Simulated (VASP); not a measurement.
# Pt (I4/mmm) in VASP: notebook

Pt is run at these levels: LDA; tasks: single point.

Program: VASP 6.6.1. These are calculated values, not measurements. Logs are shortened: lines on timing, memory, paths and dates and some standing lists are left out, and cuts for length are marked.

### 1 The cell of the first run

It takes space group I4/mmm (No. 139, tetragonal). Conventional cell: a = 2.784 Å, b = 2.784 Å, c = 3.835 Å, α = 90.00°, β = 90.00°, γ = 90.00°. Pt (site symmetry 4/mmm) has 12 Pt at 2.75 to 2.78 Å within 3.6 Å.

### 2 Single point, LDA

The input, INCAR:

```
SYSTEM = Pt
ALGO     = Normal         ! electronic algorithm
EDIFF    = 1E-6           ! SCF threshold, eV
ENCUT    = 500            ! plane-wave cutoff, eV
GGA_COMPAT= .FALSE.      
ISIF     = 2              ! what is computed and relaxed
ISMEAR   = 0              ! smearing method
LASPH    = .TRUE.         ! aspherical terms in the spheres
LCHARG   = .TRUE.         ! write CHGCAR
LELF     = .TRUE.         ! ELF
LREAL    = .FALSE.        ! projectors in reciprocal space
LVHAR    = .TRUE.       
LWAVE    = .FALSE.        ! write WAVECAR
NBANDS   = 17             ! bands
NELM     = 120            ! most SCF steps
PREC     = Accurate       ! precision mode
SIGMA    = 0.1            ! smearing width, eV
```

The input, KPOINTS:

```
k-points
0
G
  9 9 18
  0 0 0
```

The input, POSCAR:

```
Pt
1.0
    3.9368363007      0.0000000000      0.0000000001
    0.0000000000      3.9368363007      0.0000000000
   -1.9684181504      0.0000000000      1.9175460233
Pt
2
Direct
    0.0000000000      0.0000000000      0.0000000000
    0.5000000000      0.5000000000      0.0000000000
```

Potentials or basis: VASP PAW LDA potentials, release 64 (Pt).

Started as:

```console
cat potpaw_LDA.64/Pt/POTCAR > POTCAR
mpirun -np 1 vasp_std > vasp.out
```

OUTCAR:

```text
SYSTEM = Pt
   EDIFF = 1E-6
   ENCUT = 500
   ISIF = 2
   ISMEAR = 0
   LASPH = .TRUE.
   LREAL = .FALSE.
   NELM = 120
   PREC = Accurate

 ion  position               nearest neighbor table
   1  0.000  0.000  0.000-   2 2.75   2 2.75   2 2.75   2 2.75   2 2.78   2 2.78   2 2.78   2 2.78

   2  0.500  0.500  0.000-   1 2.75   1 2.75   1 2.75   1 2.75   1 2.78   1 2.78   1 2.78   1 2.78

  LATTYP: Found a base centered orthorhombic cell.
 ALAT       =     3.8350920467
 B/A-ratio  =     1.0265298076
 C/A-ratio  =     1.0265298076

  Lattice vectors:

 A1 = (  -1.9684181504,   0.0000000000,   1.9175460233)
 A2 = (   1.9684181503,   0.0000000000,   1.9175460234)
 A3 = (   0.0000000000,   3.9368363007,   0.0000000000)

Analysis of symmetry for initial positions (statically):
=====================================================================
 Subroutine PRICEL returns following result:

  LATTYP: Found a body centered tetragonal cell.
 ALAT       =     2.7837636446
 C/A-ratio  =     1.3776643912

  Lattice vectors:

 A1 = (   0.0000000001,   1.9684181504,  -1.9175460234)
 A2 = (   0.0000000001,  -1.9684181504,  -1.9175460234)
 A3 = (  -1.9684181504,   0.0000000000,   1.9175460233)

   2 primitive cells build up your supercell.

 Routine SETGRP: Setting up the symmetry group for a
 base centered orthorhombic supercell.

 Subroutine GETGRP returns: Found  8 space group operations
 (whereof  8 operations were pure point group operations)
 out of a pool of  8 trial point group operations.

The static configuration has the point symmetry D_2h.

Analysis of symmetry for dynamics (positions and initial velocities):
=====================================================================
 Subroutine PRICEL returns following result:

  LATTYP: Found a body centered tetragonal cell.
 ALAT       =     2.7837636446
 C/A-ratio  =     1.3776643912

  Lattice vectors:

 A1 = (   0.0000000001,   1.9684181504,  -1.9175460234)
 A2 = (   0.0000000001,  -1.9684181504,  -1.9175460234)
 A3 = (  -1.9684181504,   0.0000000000,   1.9175460233)

   2 primitive cells build up your supercell.

 Routine SETGRP: Setting up the symmetry group for a
 base centered orthorhombic supercell.

 Subroutine GETGRP returns: Found  8 space group operations
 (whereof  8 operations were pure point group operations)
 out of a pool of  8 trial point group operations.

The dynamic configuration has the point symmetry D_2h.

 Subroutine INISYM returns: Found  8 space group operations
 (whereof  8 operations are pure point group operations),
 and found     2 'primitive' translations

----------------------------------------------------------------------------------------

                                     Primitive cell

  volume of cell :      14.8597

  direct lattice vectors                    reciprocal lattice vectors
     0.000000000  1.968418150 -1.917546023    -0.254011070  0.254011070 -0.260749935
     0.000000000 -1.968418150 -1.917546023    -0.254011070 -0.254011070 -0.260749935
    -1.968418150  0.000000000  1.917546023    -0.508022139  0.000000000 -0.000000000

  length of vectors
     2.748027068  2.748027068  2.748027068     0.443884867  0.443884867  0.508022139

  position of ions in fractional coordinates (direct lattice)
     0.000000000  0.000000000  0.000000000

  ion indices of the primitive-cell ions
   primitive index   ion index
                 1           1

----------------------------------------------------------------------------------------

 KPOINTS: k-points

Automatic generation of k-mesh.
 Grid dimensions read from file:
 generate k-points for:    9    9   18

 Generating k-lattice:

  Cartesian coordinates                     Fractional coordinates (reciprocal lattice)
     0.028223452  0.000000000  0.028972215     0.111111111  0.000000000 -0.000000000
     0.000000000  0.028223452  0.000000000     0.000000000  0.111111111  0.000000000
    -0.000000000  0.000000000  0.028972215     0.000000000  0.000000000  0.055555556

  Length of vectors
     0.040446910  0.028223452  0.028972215

  Shift w.r.t. Gamma in fractional coordinates (k-lattice)
     0.000000000  0.000000000  0.000000000

 Subroutine IBZKPT returns following result:
 ===========================================

 Found    250 irreducible k-points:

 Following reciprocal coordinates:
            Coordinates               Weight
  0.000000  0.000000  0.000000      1.000000
  0.111111  0.000000  0.000000      4.000000
  0.222222  0.000000  0.000000      4.000000
  0.333333  0.000000 -0.000000      4.000000
  0.444444  0.000000  0.000000      4.000000
  0.000000  0.111111  0.000000      2.000000
[... 16 lines left out ...]
  0.222222  0.444444  0.000000      8.000000
  0.333333  0.444444 -0.000000      8.000000
 [... further k-points ...]
   k-points           NKPTS =    250   k-points in BZ     NKDIM =    250   number of bands    NBANDS=     17
   number of dos      NEDOS =    301   number of ions     NIONS =      2
   total plane-waves  NPLWV =  18000
   dimension x,y,z NGX =    30 NGY =   30 NGZ =   20
   dimension x,y,z NGXF=    60 NGYF=   60 NGZF=   40
   ions per type =               2
   NGX,Y,Z   is equivalent  to a cutoff of  12.67, 12.67, 12.10 a.u.
   NGXF,Y,Z  is equivalent  to a cutoff of  25.34, 25.34, 24.20 a.u.
 SYSTEM =  Pt
   PREC   = accura    normal or accurate (medium, high low for compatibility)
   ISTART =      0    job   : 0-new  1-cont  2-samecut
   ICHARG =      2    charge: 1-file 2-atom 10-const
   ISPIN  =      1    spin polarized calculation?
   LNONCOLLINEAR =      F non collinear calculations
   LSORBIT =      F    spin-orbit coupling
   LASPH  =      T    aspherical Exc in radial PAW
   ENCUT  =  500.0 eV  36.75 Ry    6.06 a.u.   7.18  7.18  5.01*2*pi/ulx,y,z
   NELM   =    120;   NELMIN=  2; NELMDL= -5     # of ELM steps
   EDIFF  = 0.1E-05   stopping-criterion for ELM
   LREAL  =      F    real-space projection
   EDIFFG = 0.1E-04   stopping-criterion for IOM
   NSW    =      0    number of steps for IOM
   IBRION =     -1    ionic relax: 0-MD 1-quasi-New 2-CG
   NFREE  =      0    steps in history (QN), initial steepest desc. (CG)
   ISIF   =      2    stress and relaxation
   ISYM   =      2    0-nonsym 1-usesym 2-fastsym
   POTIM  = 0.5000    time-step for ionic-motion
   TEBEG  =    0.0;   TEEND  =   0.0 temperature during run
   PSTRESS=    0.0 pullay stress
   NELECT =      20.0000    total number of electrons
   NUPDOWN=      -1.0000    fix difference up-down
   EMIN   =  10.00;   EMAX   =-10.00  energy-range for DOS
   EFERMI =   0.00;   METHOD = LEGACY
   ISMEAR =     0;   SIGMA  =   0.10  broadening in eV -4-tet -1-fermi 0-gaus
   EFERMI_NEDOS =   21; number of points for ismear=-14 and -15
   IALGO  =     38    algorithm
   IMIX   =      4    mixing-type and parameters
     AMIX     =   0.40;   BMIX     =  1.00
     AMIX_MAG =   1.60;   BMIX_MAG =  1.00
  volume/ion in A,a.u.               =      14.86       100.28
  Fermi-wavevector in a.u.,A,eV,Ry     =   1.434624  2.711046 28.002764  2.058145
  Thomas-Fermi vector in A             =   2.554012
   LORBIT       =      0    0 simple, 1 ext, 2 COOP (PROOUT), +10 PAW based schemes
   GGA     = CA    functional components
   LHFCALC =     F    Hartree Fock is set to
   AEXX    =    0.0000 exact exchange contribution
   IVDW    =     0    specifies the selected vdW correction
   LEPSILON=     F    determine dielectric tensor
   LRPA    =     F    only Hartree local field effects (RPA)
 non-spin polarized calculation
 Gauss-broadening in eV      SIGMA  =   0.10
  energy-cutoff  :      500.00
  volume of cell :       29.72
 maximum number of plane-waves:       770
 NGX is ok and might be reduce to    30

 number of electron      20.0000003 magnetization

 Free energy of the ion-electron system (eV)
  ---------------------------------------------------
  ext. energy  EPLUGINS =         0.00000000
  ---------------------------------------------------
  free energy    TOTEN  =       -15.01524842 eV

  energy without entropy =      -14.99740023  energy(sigma->0) =      -15.00632433

 E-fermi :  11.4267     XC(G=0): -13.7734

 val. band max:       11.4251427485   @ k =   0.4444   0.4444   0.0000
 cond. band min:      11.4348102448   @ k =   0.3333   0.4444   0.1667
 fundamental gap:      0.0096674964
 Fermi energy:        11.4266808815

 k-point     1 :       0.0000    0.0000    0.0000
  band No.  band energies     occupation
      1       1.0171      2.00000
      2       4.1519      2.00000
      3       4.6242      2.00000
      4       7.4191      2.00000
      5       7.4191      2.00000
      6       7.7259      2.00000
[... 9 lines left out ...]
     16      26.0201      0.00000
     17      30.7808      0.00000

 k-point     2 :       0.1111    0.0000    0.0000
  band No.  band energies     occupation
      1       1.3540      2.00000
      2       4.3810      2.00000
      3       4.8571      2.00000
      4       7.3386      2.00000
      5       7.5860      2.00000
      6       7.7511      2.00000
[... 9 lines left out ...]
     16      26.5440      0.00000
     17      29.7242      0.00000

 k-point     3 :       0.2222    0.0000    0.0000
  band No.  band energies     occupation
      1       2.2929      2.00000
      2       4.8495      2.00000
      3       5.6015      2.00000
      4       6.9826      2.00000
      5       7.8712      2.00000
      6       8.0578      2.00000
[... 9 lines left out ...]
     16      27.5978      0.00000
     17      27.7673      0.00000

 k-point     4 :       0.3333    0.0000   -0.0000
  band No.  band energies     occupation
      1       3.6202      2.00000
      2       5.3861      2.00000
      3       6.4515      2.00000
      4       6.6267      2.00000
      5       7.5529      2.00000
      6       7.7770      2.00000
[... 9 lines left out ...]
     16      27.9793      0.00000
     17      28.3958      0.00000

 k-point     5 :       0.4444    0.0000    0.0000
  band No.  band energies     occupation
      1       4.9629      2.00000
      2       5.6737      2.00000
      3       6.5234      2.00000
      4       6.8120      2.00000
      5       6.8763      2.00000
      6       7.3234      2.00000
[... 9 lines left out ...]
     16      25.8449      0.00000
     17      29.3298      0.00000

 k-point     6 :       0.0000    0.1111    0.0000
  band No.  band energies     occupation
      1       1.1830      2.00000
      2       4.2138      2.00000
      3       4.6917      2.00000
      4       7.3104      2.00000
      5       7.5127      2.00000
      6       7.8079      2.00000
[... 9 lines left out ...]
     16      26.2868      0.00000
     17      30.3873      0.00000
[... 281 lines left out ...]
 k-point    21 :       0.0000    0.4444    0.0000
  band No.  band energies     occupation
      1       3.3309      2.00000
      2       4.1123      2.00000
      3       5.6207      2.00000
      4       6.0949      2.00000
      5       8.3282      2.00000
      6       8.3462      2.00000
[... 9 lines left out ...]
     16      29.1084      0.00000
     17      29.3522      0.00000

 k-point    22 :       0.1111    0.4444    0.0000
  band No.  band energies     occupation
      1       3.5598      2.00000
      2       4.3310      2.00000
      3       5.7978      2.00000
      4       6.2256      2.00000
      5       7.8151      2.00000
      6       7.9029      2.00000
[... 9 lines left out ...]
     16      28.5565      0.00000
     17      29.1294      0.00000

 k-point    23 :       0.2222    0.4444    0.0000
  band No.  band energies     occupation
      1       3.9184      2.00000
      2       4.5106      2.00000
      3       6.6417      2.00000
      4       6.8897      2.00000
      5       7.3230      2.00000
      6       7.5587      2.00000
[... 9 lines left out ...]
     16      27.8423      0.00000
     17      29.1314      0.00000

 k-point    24 :       0.3333    0.4444   -0.0000
  band No.  band energies     occupation
      1       3.9654      2.00000
      2       4.2857      2.00000
      3       7.1588      2.00000
      4       7.4278      2.00000
      5       7.8565      2.00000
      6       7.9968      2.00000
[... 9 lines left out ...]
     16      26.5307      0.00000
     17      29.8805      0.00000

 [... further k-points ...]

------------------------ aborting loop because EDIFF is reached ----------------------------------------

  FORCE on cell =-STRESS in cart. coord.  units (eV):
  Direction    XX          YY          ZZ          XY          YZ          ZX
  --------------------------------------------------------------------------------------
  -------------------------------------------------------------------------------------
  Total       -0.4299387     -0.4300151      0.1367298      0.0000000      0.0000000     -0.0000000
  in kB      -23.1780374    -23.1821525      7.3711160      0.0000000      0.0000000     -0.0000000
  external PRESSURE =     -12.9963580 kB  Pullay stress =       0.0000000 kB

 VOLUME and BASIS-vectors are now :
 -----------------------------------------------------------------------------
  energy-cutoff  :      500.00
  volume of cell :       29.72
      direct lattice vectors                 reciprocal lattice vectors
     3.936836301  0.000000000  0.000000000     0.254011070  0.000000000  0.260749935
     0.000000000  3.936836301  0.000000000     0.000000000  0.254011070  0.000000000
    -1.968418150  0.000000000  1.917546023    -0.000000000  0.000000000  0.521499869

 POSITION                                       TOTAL-FORCE (eV/Angst)
 -----------------------------------------------------------------------------------
      0.00000      0.00000      0.00000         0.000000      0.000000      0.000000
      1.96842      1.96842      0.00000        -0.000000     -0.000000     -0.000000
 -----------------------------------------------------------------------------------
    total drift:                                0.000000      0.000000     -0.000000

  FREE ENERGIE OF THE ION-ELECTRON SYSTEM (eV)
  ---------------------------------------------------
  free  energy   TOTEN  =       -15.0152484228 eV

  energy  without entropy=      -14.9974002349  energy(sigma->0) =      -15.00632433
```

It took 75 s on 1 thread of Intel Xeon (Emerald Rapids), shared host; peak memory 0.22 GiB.

Results:

| Property | Result |
| --- | --- |
| Free energy | -15.0152 eV |
| Pressure | -1.3 GPa |
| Band gap on the k mesh | zero (bands 10 and 11 overlap by 1.65 eV) |

Caveat: spin-orbit coupling is left out, which moves the levels of the heavy elements.

### 3 Single point, LDA

The input, INCAR:

```
ALGO = Normal ; EDIFF = 1E-6
ENCUT = 500 ; GGA_COMPAT = False
ISIF = 2 ; ISMEAR = 0
LASPH = True ; LCHARG = False
LREAL = False ; LWAVE = False
NBANDS = 17 ; NELM = 120
PREC = Accurate ; SIGMA = 0.1
```

The input, KPOINTS:

```
k-points
0
Gamma
  9 9 18
```

The input, POSCAR:

```
Pt
1.0
    3.9368363007      0.0000000000      0.0000000000
    0.0000000000      3.9368363007      0.0000000000
   -1.9684181504      0.0000000000      1.9213361973
Pt
2
Direct
    0.0000000000      0.0000000000      0.0000000000
    0.5000000000      0.5000000000      0.0000000000
```

Potentials or basis: VASP PAW LDA potentials, release 64 (Pt).

Started as:

```console
cat potpaw_LDA.64/Pt/POTCAR > POTCAR
mpirun -np 1 vasp_std > vasp.out
```

Run time: 85 s. Hardware: 1 thread of Intel Xeon (Emerald Rapids), shared host; peak memory 0.22 GiB.

Results (log left out):

| Quantity | Value |
| --- | --- |
| Free energy | -15.0154 eV |
| Pressure | -1.9 GPa |
| Band gap on the k mesh | zero (bands 10 and 11 overlap by 1.63 eV) |

Stress tensor (GPa, compression positive):
```
-2.85  0.00  0.00
 0.00 -2.85  0.00
 0.00  0.00 -0.01
```

Levels at points of the mesh, in eV from the Fermi level:
```
           k point  band 8  band 9  band 10  band 11  band 12  band 13
(0.00, 0.00, 0.00)   -1.49    0.03     0.38     0.61     1.59     8.80
(0.00, 0.00, 0.50)    0.52    0.52     0.61     1.59     2.06     8.80
```

Caveat: spin-orbit coupling is left out, which moves the levels of the heavy elements.
